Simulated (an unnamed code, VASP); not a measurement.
One calculation of AlN, two programs

File INCAR:

```
SYSTEM = AlN
PREC     = Accurate       ! precision mode
ENCUT    = 520            ! plane-wave cutoff, eV
EDIFF    = 1E-6           ! SCF threshold, eV
ISMEAR   = 0              ! smearing method
SIGMA    = 0.05           ! smearing width, eV
LREAL    = .False.        ! projectors in reciprocal space
LASPH    = .True.         ! aspherical terms in the spheres
NELM     = 100            ! most SCF steps
ALGO     = Normal         ! electronic algorithm
ISIF     = 2              ! what is computed and relaxed
LWAVE    = .False.        ! write WAVECAR
LCHARG   = .False.        ! write CHGCAR
NBANDS   = 26             ! bands
```

The input KPOINTS:

```
regular mesh
0
Gamma
  8 6 4
  0 0 0
```

The input POSCAR:

```
AlN
1.0
   -1.6378403119      2.8368226349      0.0000000000
    0.0000000000      0.0000000000      4.1006264518
    4.9135209358      2.8368226349      0.0000000000
Al N
4 4
Direct
    0.3120852821      0.7500000000      0.1797378840
    1.0000000000      0.7500000000      0.6666666667
    0.0000000000      0.2500000000      0.3333333333
    0.5000000000      0.2500000000      0.8333333333
    0.5000000000      0.2500000000      0.1666666667
    1.0000000000      0.2500000000      0.6666666667
    0.0000000000      0.7500000000      0.3333333333
    0.5000000000      0.7500000000      0.8333333333
```

Input for the unnamed code:

```yaml
crystal:
  lattice:
    - [-1.6378403119, 2.8368226349, 0.0]
    - [0.0, 0.0, 4.1006264518]
    - [4.9135209358, 2.8368226349, 0.0]
  atoms:
    - { symbol: Al, position: [0.3120852821, 0.75, 0.179737884] }
    - { symbol: Al, position: [1.0, 0.75, 0.6666666667] }
    - { symbol: Al, position: [0.0, 0.25, 0.3333333333] }
    - { symbol: Al, position: [0.5, 0.25, 0.8333333333] }
    - { symbol: "N", position: [0.5, 0.25, 0.1666666667] }
    - { symbol: "N", position: [1.0, 0.25, 0.6666666667] }
    - { symbol: "N", position: [0.0, 0.75, 0.3333333333] }
    - { symbol: "N", position: [0.5, 0.75, 0.8333333333] }
basis:
  ecutwfc: 420
kpoints:
  mp_grid: { grid: [8, 6, 4] }
hamiltonian:
  xc: lda
  pseudopotentials: { kind: paw, paw: { folder: soft_1 } }
scf:
  occupations: { method: gaussian, width: 0.05 }
output:
  forces: true
  stress: true
  eigenvalues: true
  write_density: true
  write_potential: true
  elf: true
  volumetric_format: npy
```

Alike in both runs: task single point; functional LDA; k mesh 8 × 6 × 4; occupations gaussian, width 0.05 eV; no spin polarisation.

|  | VASP | unnamed code |
| --- | --- | --- |
| version | VASP 6.6.1 | unnamed code |
| potentials or method | VASP PAW LDA potentials, release 64 (Al, N), cutoff 520 eV | scalar-relativistic, plane waves, PAW |
| valence electrons in the cell | 32 | 32 |

|  | VASP | unnamed code | unnamed code less VASP |
| --- | --- | --- | --- |
| gap on the k mesh at the Fermi level (eV) | 3.22 | 3.22 | -0.004 |
| least direct gap on the mesh (eV) | 3.22 | 3.22 | -0.004 |
| pressure (GPa) | 25.9 | 25.4 | -0.53 |
| traceless stress, the component that is largest in VASP (GPa) | 44.92 | 44.92 | -0.005 |
| rms of the force components (eV/Å) | 9.067 | 9.091 | +0.0242 |

LDA's correlation is that of Perdew and Zunger in VASP and of Perdew and Wang (1992) in the unnamed code. Atom by atom the forces differ by 0.027 eV/Å (rms over components).

Run times:

|  | unnamed code | VASP |
| --- | --- | --- |
| wall time | 15 s | not given |
| run on | 2 threads | 1 core |
| processor | Arm Neoverse N1 | Intel Xeon Platinum 8375C (Ice Lake) |
| launch command | `dft run input.yaml --threads 2 --pin off --max-ram 4096MiB --backend cpu --events-out ev --progress --plain --runs-dir out` | `mpirun -np 1 vasp_std > vasp.out` |

Each run was timed once on a shared host, so it is rough. A time includes anything else that the run computed. The unnamed code was a development build.
